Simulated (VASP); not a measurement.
# BaRu3 (Pm-3m) in VASP: relaxation of cell and atoms with PBE

Aim: the relaxation of cell and atoms of BaRu3 with PBE.

Program: VASP 6.6.1. These are calculated values, not measurements. Logs are shortened: lines on timing, memory, paths and dates and some standing lists are left out, and cuts for length are marked.

## (1) The cell of the first run

Symmetry: Pm-3m, No. 221, cubic system. Conventional cell: a = 4.214 Å, b = 4.214 Å, c = 4.214 Å, α = 90.00°, β = 90.00°, γ = 90.00°. Ba (site symmetry m-3m) has 12 Ru at 2.98 Å within 3.9 Å. Within 3.9 Å of Ru (site symmetry 4/mmm) lie 4 Ba at 2.98 Å and 8 Ru at 2.98 Å.

## (2) Relaxation of cell and atoms, PBE

INCAR reads:

```
PREC = Accurate
ENCUT = 560
EDIFF = 1E-7
ISMEAR = 0
SIGMA = 0.1
LREAL = False
LASPH = True
NELM = 120
ALGO = Normal
ISIF = 3
LWAVE = False
LCHARG = False
GGA = PE
IBRION = 2
NSW = 90
EDIFFG = -0.04
GGA_COMPAT = False
NELMIN = 4
```

KPOINTS reads:

```
regular mesh
0
Gamma
  4 4 4
```

POSCAR reads:

```
BaRu3
1.0
    4.2139423755      0.0000000000      0.0000000000
    0.0000000000      4.2139423755      0.0000000000
    0.0000000000      0.0000000000      4.2139423755
Ba Ru
1 3
Direct
    0.0000000000      0.0000000000      0.0000000000
    0.0000000000      0.5000000000      0.5000000000
    0.5000000000      0.0000000000      0.5000000000
    0.5000000000      0.5000000000      0.0000000000
```

Potentials or basis: VASP PAW PBE potentials, release 64 (Ba_sv, Ru_sv).

Run with:

```
cat potpaw_PBE.64/Ba_sv/POTCAR potpaw_PBE.64/Ru_sv/POTCAR > POTCAR
mpirun -np 1 vasp_std > vasp.out
```

OUTCAR:

```text
PREC = Accurate
   ENCUT = 560
   EDIFF = 1E-7
   ISMEAR = 0
   LREAL = False
   LASPH = True
   NELM = 120
   ISIF = 3
   GGA = PE
   IBRION = 2
   NSW = 90
   EDIFFG = -0.04
   NELMIN = 4

 ion  position               nearest neighbor table
   1  0.000  0.000  0.000-   2 2.98   3 2.98   4 2.98   2 2.98   3 2.98   2 2.98   4 2.98   2 2.98
                             3 2.98   4 2.98   3 2.98   4 2.98
   2  0.000  0.500  0.500-   1 2.98   1 2.98   1 2.98   1 2.98
   3  0.500  0.000  0.500-   1 2.98   1 2.98   1 2.98   1 2.98
   4  0.500  0.500  0.000-   1 2.98   1 2.98   1 2.98   1 2.98

  LATTYP: Found a simple cubic cell.
 ALAT       =     4.2139423755

  Lattice vectors:

 A1 = (   4.2139423755,   0.0000000000,   0.0000000000)
 A2 = (   0.0000000000,   4.2139423755,   0.0000000000)
 A3 = (   0.0000000000,   0.0000000000,   4.2139423755)

Analysis of symmetry for initial positions (statically):
=====================================================================
 Subroutine PRICEL returns:
 Original cell was already a primitive cell.

 Routine SETGRP: Setting up the symmetry group for a
 simple cubic supercell.

 Subroutine GETGRP returns: Found 48 space group operations
 (whereof 48 operations were pure point group operations)
 out of a pool of 48 trial point group operations.

The static configuration has the point symmetry O_h .

Analysis of symmetry for dynamics (positions and initial velocities):
=====================================================================
 Subroutine PRICEL returns:
 Original cell was already a primitive cell.

 Routine SETGRP: Setting up the symmetry group for a
 simple cubic supercell.

 Subroutine GETGRP returns: Found 48 space group operations
 (whereof 48 operations were pure point group operations)
 out of a pool of 48 trial point group operations.

The dynamic configuration has the point symmetry O_h .

 Subroutine INISYM returns: Found 48 space group operations
 (whereof 48 operations are pure point group operations),
 and found     1 'primitive' translations

----------------------------------------------------------------------------------------

                                     Primitive cell

  volume of cell :      74.8283

  direct lattice vectors                    reciprocal lattice vectors
     4.213942376  0.000000000  0.000000000     0.237307469  0.000000000  0.000000000
     0.000000000  4.213942376  0.000000000     0.000000000  0.237307469  0.000000000
     0.000000000  0.000000000  4.213942376     0.000000000  0.000000000  0.237307469

  length of vectors
     4.213942376  4.213942376  4.213942376     0.237307469  0.237307469  0.237307469

  position of ions in fractional coordinates (direct lattice)
     0.000000000  0.000000000  0.000000000
     0.000000000  0.500000000  0.500000000
     0.500000000  0.000000000  0.500000000
     0.500000000  0.500000000  0.000000000

  ion indices of the primitive-cell ions
   primitive index   ion index
                 1           1
                 2           2
                 3           3
                 4           4

----------------------------------------------------------------------------------------

 KPOINTS: regular mesh

Automatic generation of k-mesh.
 Grid dimensions read from file:
 generate k-points for:    4    4    4

 Generating k-lattice:

  Cartesian coordinates                     Fractional coordinates (reciprocal lattice)
     0.059326867  0.000000000  0.000000000     0.250000000  0.000000000  0.000000000
     0.000000000  0.059326867  0.000000000     0.000000000  0.250000000  0.000000000
     0.000000000  0.000000000  0.059326867     0.000000000  0.000000000  0.250000000

  Length of vectors
     0.059326867  0.059326867  0.059326867

  Shift w.r.t. Gamma in fractional coordinates (k-lattice)
     0.000000000  0.000000000  0.000000000

 Subroutine IBZKPT returns following result:
 ===========================================

 Found     10 irreducible k-points:

 Following reciprocal coordinates:
            Coordinates               Weight
  0.000000  0.000000  0.000000      1.000000
  0.250000  0.000000  0.000000      6.000000
  0.500000  0.000000  0.000000      3.000000
  0.250000  0.250000  0.000000     12.000000
  0.500000  0.250000  0.000000     12.000000
  0.500000  0.500000  0.000000      3.000000
  0.250000  0.250000  0.250000      8.000000
  0.500000  0.250000  0.250000     12.000000
  0.500000  0.500000  0.250000      6.000000
  0.500000  0.500000  0.500000      1.000000
   k-points           NKPTS =     10   k-points in BZ     NKDIM =     10   number of bands    NBANDS=     34
   number of dos      NEDOS =    301   number of ions     NIONS =      4
   total plane-waves  NPLWV =  46656
   dimension x,y,z NGX =    36 NGY =   36 NGZ =   36
   dimension x,y,z NGXF=    72 NGYF=   72 NGZF=   72
   ions per type =               1   3
   NGX,Y,Z   is equivalent  to a cutoff of  14.20, 14.20, 14.20 a.u.
   NGXF,Y,Z  is equivalent  to a cutoff of  28.41, 28.41, 28.41 a.u.
 SYSTEM =  unknown system
   PREC   = accura    normal or accurate (medium, high low for compatibility)
   ISTART =      0    job   : 0-new  1-cont  2-samecut
   ICHARG =      2    charge: 1-file 2-atom 10-const
   ISPIN  =      1    spin polarized calculation?
   LNONCOLLINEAR =      F non collinear calculations
   LSORBIT =      F    spin-orbit coupling
   LASPH  =      T    aspherical Exc in radial PAW
   ENCUT  =  560.0 eV  41.16 Ry    6.42 a.u.   8.13  8.13  8.13*2*pi/ulx,y,z
   NELM   =    120;   NELMIN=  4; NELMDL= -5     # of ELM steps
   EDIFF  = 0.1E-06   stopping-criterion for ELM
   LREAL  =      F    real-space projection
   EDIFFG = -.4E-01   stopping-criterion for IOM
   NSW    =     90    number of steps for IOM
   IBRION =      2    ionic relax: 0-MD 1-quasi-New 2-CG
   NFREE  =      1    steps in history (QN), initial steepest desc. (CG)
   ISIF   =      3    stress and relaxation
   ISYM   =      2    0-nonsym 1-usesym 2-fastsym
   POTIM  = 0.5000    time-step for ionic-motion
   TEBEG  =    0.0;   TEEND  =   0.0 temperature during run
   PSTRESS=    0.0 pullay stress
   NELECT =      58.0000    total number of electrons
   NUPDOWN=      -1.0000    fix difference up-down
   EMIN   =  10.00;   EMAX   =-10.00  energy-range for DOS
   EFERMI =   0.00;   METHOD = LEGACY
   ISMEAR =     0;   SIGMA  =   0.10  broadening in eV -4-tet -1-fermi 0-gaus
   EFERMI_NEDOS =   21; number of points for ismear=-14 and -15
   IALGO  =     38    algorithm
   IMIX   =      4    mixing-type and parameters
     AMIX     =   0.40;   BMIX     =  1.00
     AMIX_MAG =   1.60;   BMIX_MAG =  1.00
  volume/ion in A,a.u.               =      18.71       126.24
  Fermi-wavevector in a.u.,A,eV,Ry     =   1.503819  2.841806 30.769189  2.261472
  Thomas-Fermi vector in A             =   2.614879
   LORBIT       =      0    0 simple, 1 ext, 2 COOP (PROOUT), +10 PAW based schemes
   GGA     = PE    functional components
   LHFCALC =     F    Hartree Fock is set to
   AEXX    =    0.0000 exact exchange contribution
   IVDW    =     0    specifies the selected vdW correction
   LEPSILON=     F    determine dielectric tensor
   LRPA    =     F    only Hartree local field effects (RPA)
 conjugate gradient relaxation of ions
 non-spin polarized calculation
 Gauss-broadening in eV      SIGMA  =   0.10
  energy-cutoff  :      560.00
  volume of cell :       74.83
 maximum number of plane-waves:      2301
 NGX is ok and might be reduce to    36

--------------------------------------- Ionic step        1  -------------------------------------------

 number of electron      57.9999998 magnetization

 Free energy of the ion-electron system (eV)
  ---------------------------------------------------
  ext. energy  EPLUGINS =         0.00000000
  ---------------------------------------------------
  free energy    TOTEN  =       -24.20209060 eV

  energy without entropy =      -24.14028370  energy(sigma->0) =      -24.17118715

------------------------ aborting loop because EDIFF is reached ----------------------------------------

  FORCE on cell =-STRESS in cart. coord.  units (eV):
  Direction    XX          YY          ZZ          XY          YZ          ZX
  --------------------------------------------------------------------------------------
  -------------------------------------------------------------------------------------
  Total       -0.5541494     -0.5541494     -0.5541494      0.0000000      0.0000000     -0.0000000
  in kB      -11.8651070    -11.8651070    -11.8651070      0.0000000      0.0000000     -0.0000000
  external PRESSURE =     -11.8651070 kB  Pullay stress =       0.0000000 kB

 VOLUME and BASIS-vectors are now :
 -----------------------------------------------------------------------------
  energy-cutoff  :      560.00
  volume of cell :       74.83
      direct lattice vectors                 reciprocal lattice vectors
     4.213942376  0.000000000  0.000000000     0.237307469  0.000000000  0.000000000
     0.000000000  4.213942376  0.000000000     0.000000000  0.237307469  0.000000000
     0.000000000  0.000000000  4.213942376     0.000000000  0.000000000  0.237307469
[... 39 lines left out ...]
 POSITION                                       TOTAL-FORCE (eV/Angst)
 -----------------------------------------------------------------------------------
      0.00000      0.00000      0.00000        -0.000000      0.000000      0.000000
      0.00000      2.09289      2.09289         0.000000      0.000000      0.000000
      2.09289      0.00000      2.09289         0.000000      0.000000      0.000000
      2.09289      2.09289     -0.00000        -0.000000      0.000000      0.000000
 -----------------------------------------------------------------------------------
    total drift:                                0.000000      0.000000      0.000000

  FREE ENERGIE OF THE ION-ELECTRON SYSTEM (eV)
  ---------------------------------------------------
  free  energy   TOTEN  =       -24.2030888343 eV

  energy  without entropy=      -24.1423644017  energy(sigma->0) =      -24.17272662

--------------------------------------- Ionic step        3  -------------------------------------------

 number of electron      57.9999987 magnetization

 Free energy of the ion-electron system (eV)
  ---------------------------------------------------
  ext. energy  EPLUGINS =         0.00000000
  ---------------------------------------------------
  free energy    TOTEN  =       -24.20518993 eV

  energy without entropy =      -24.14418874  energy(sigma->0) =      -24.17468933

 E-fermi :   9.0983     XC(G=0): -12.3656

 val. band max:        9.0920637237   @ k =   0.2500   0.2500   0.0000
 cond. band min:       9.1267728660   @ k =   0.5000   0.0000   0.0000
 fundamental gap:      0.0347091423
 Fermi energy:         9.0983465206

 k-point     1 :       0.0000    0.0000    0.0000
  band No.  band energies     occupation
      1     -62.8395      2.00000
      2     -62.7909      2.00000
      3     -62.7909      2.00000
      4     -32.9962      2.00000
      5     -32.9962      2.00000
      6     -32.9962      2.00000
[... 381 lines left out ...]
 POSITION                                       TOTAL-FORCE (eV/Angst)
 -----------------------------------------------------------------------------------
      0.00000      0.00000      0.00000        -0.000000      0.000000      0.000000
      0.00000      2.09919      2.09919         0.000000      0.000000      0.000000
      2.09919      0.00000      2.09919         0.000000      0.000000      0.000000
      2.09919      2.09919     -0.00000        -0.000000      0.000000      0.000000
 -----------------------------------------------------------------------------------
    total drift:                                0.000000      0.000000      0.000000

  FREE ENERGIE OF THE ION-ELECTRON SYSTEM (eV)
  ---------------------------------------------------
  free  energy   TOTEN  =       -24.2051899255 eV

  energy  without entropy=      -24.1441887383  energy(sigma->0) =      -24.17468933

 reached required accuracy - stopping structural energy minimisation
```

It took 66 s on 1 thread of Intel Xeon Platinum 8259CL at 2.50GHz (Skylake/Cascade Lake), shared host; peak memory 0.22 GiB.

Results:

- Free energy: -24.2052 eV
- Relaxed volume: 18.50 Å³/atom
- Relaxed cell: a = 4.198 Å, b = 4.198 Å, c = 4.198 Å, α = 90.00°, β = 90.00°, γ = 90.00°
- Space group after relaxing (to 0.1 Å): Pm-3m (No. 221)
- Energy gained by relaxing: 0.8 meV/atom
- Ionic steps: 3
- Pressure after relaxing: 0.0 GPa
- Band gap on the k mesh: zero (bands 29 and 30 overlap by 1.43 eV)

The path:
```tsv
step	energy change (eV)	largest force (eV/Å)	pressure (GPa)	volume (Å³)
1	0.0000	0.0000	-1.19	74.83
2	-0.0010	0.0000	1.03	73.34
3	-0.0031	0.0000	0.00	74.00
```

Final structure:
```
CELL_PARAMETERS angstrom
4.19839 0.00000 0.00000
0.00000 4.19839 0.00000
0.00000 0.00000 4.19839
ATOMIC_POSITIONS crystal
Ba 0.00000 0.00000 0.00000
Ru 0.00000 0.50000 0.50000
Ru 0.50000 0.00000 0.50000
Ru 0.50000 0.50000 0.00000
```

Levels at points of the mesh, in eV from the Fermi level:
```
           k point  band 26  band 27  band 28  band 29  band 30  band 31
(0.00, 0.00, 0.00)    -0.93     0.45     0.45     1.28     1.65     1.65
(0.50, 0.00, 0.00)    -1.26    -0.35    -0.27     0.03     0.03     0.64
(0.50, 0.50, 0.00)    -0.85    -0.69    -0.30    -0.07    -0.07    -0.07
(0.50, 0.50, 0.50)    -0.99    -0.48    -0.48     0.77     1.32     1.32
```

Caveat: the k points lie up to 0.37 Å⁻¹ apart in the final cell, too coarse for converged energies and pressures of a metal; spin-orbit coupling is left out, which moves the levels of the heavy elements.

The gap in the log of VASP goes by the Fermi energy; the results here count the filled bands.